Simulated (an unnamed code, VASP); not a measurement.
**HgTe: VASP beside the unnamed code**

File INCAR:

```
SYSTEM = HgTe
AGGAC = 1.0
AGGAX = 1.0
ALDAC = 0.0
ALDAX = 1.0
ALGO = Normal
EDIFF = 1E-7
EDIFFG = -0.005
ENCUT = 600
GGA = B5
IBRION = 2
ISIF = 3
ISMEAR = -1
LASPH = .TRUE.
LCHARG = .FALSE.
LREAL = .FALSE.
LWAVE = .FALSE.
NELM = 100
NSW = 80
PREC = Accurate
SIGMA = 0.05
```

The input KPOINTS:

```
k-points
0
G
  7 7 7
  0 0 0
```

File POSCAR:

```
HgTe
1.0
    0.0000000000      3.2145000000      3.2145000000
    3.2145000000      0.0000000000      3.2145000000
    3.2145000000      3.2145000000      0.0000000000
Hg Te
1 1
Direct
    0.0000000000      0.0000000000      0.0000000000
    0.7500000000      0.7500000000      0.7500000000
```

input.yaml

```yaml
crystal:
  lattice:
    - [0.0, 3.2145, 3.2145]
    - [3.2145, 0.0, 3.2145]
    - [3.2145, 3.2145, 0.0]
  atoms:
    - { symbol: Hg, position: [0.0, 0.0, 0.0] }
    - { symbol: Te, position: [0.75, 0.75, 0.75] }
kpoints:
  mp_grid: { grid: [7, 7, 7] }
scf:
  occupations: { method: fermi_dirac, width: 0.05 }
hamiltonian:
  xc: blyp
  pseudopotentials: { kind: all_electron, lapw: { basis_error: 0.001 } }
output:
  forces: true
  stress: true
relax:
  f_tol: 0.005
  max_steps: 60
  cell: {}
```

Alike in both runs: task relaxation of cell and atoms; functional BLYP; k mesh 7 × 7 × 7; occupations fermi-dirac, width 0.05 eV; no spin polarisation.

|  | VASP | unnamed code |
| --- | --- | --- |
| version | VASP 6.6.1 | unnamed code |
| potentials or method | VASP PAW PBE potentials, release 64 (Hg, Te), cutoff 600 eV | all-electron LAPW, scalar-relativistic |

VASP gave:

```
relaxed volume (Å³/atom)                                     : 40.14
relaxed cell length with the largest relative difference (Å) : 4.842
```

Task: Estimate the unnamed code's values.

Result: Relaxed volume (Å³/atom): 39.93; relaxed cell length with the largest relative difference (Å): 4.834.

VASP's potentials were made for PBE, not for BLYP. The unnamed code ran all-electron here, and VASP with PAW potentials.

Spin-orbit coupling is off throughout. Noted on VASP's run: the volume moved by over 15 %. Noted on the unnamed code's run: the volume moved by over 15 %.

Cost of the runs:

|  | VASP | unnamed code |
| --- | --- | --- |
| wall time | not given | 54 s |
| run on | 1 core | 1 thread |
| processor | Intel Xeon 8259CL | Arm Neoverse V2 |
| launch command | `mpirun -np 1 vasp_std > vasp.out` | `dft run input.yaml --threads 1 --pin off --max-ram 3072MiB --backend cpu --events-out ev --progress --plain --runs-dir out` |

Each run was timed once on a host shared with other jobs, which can slow it. The unnamed code's time covers its whole relaxation, of 5 steps. The unnamed code was a development build. These times show the scale of the cost.
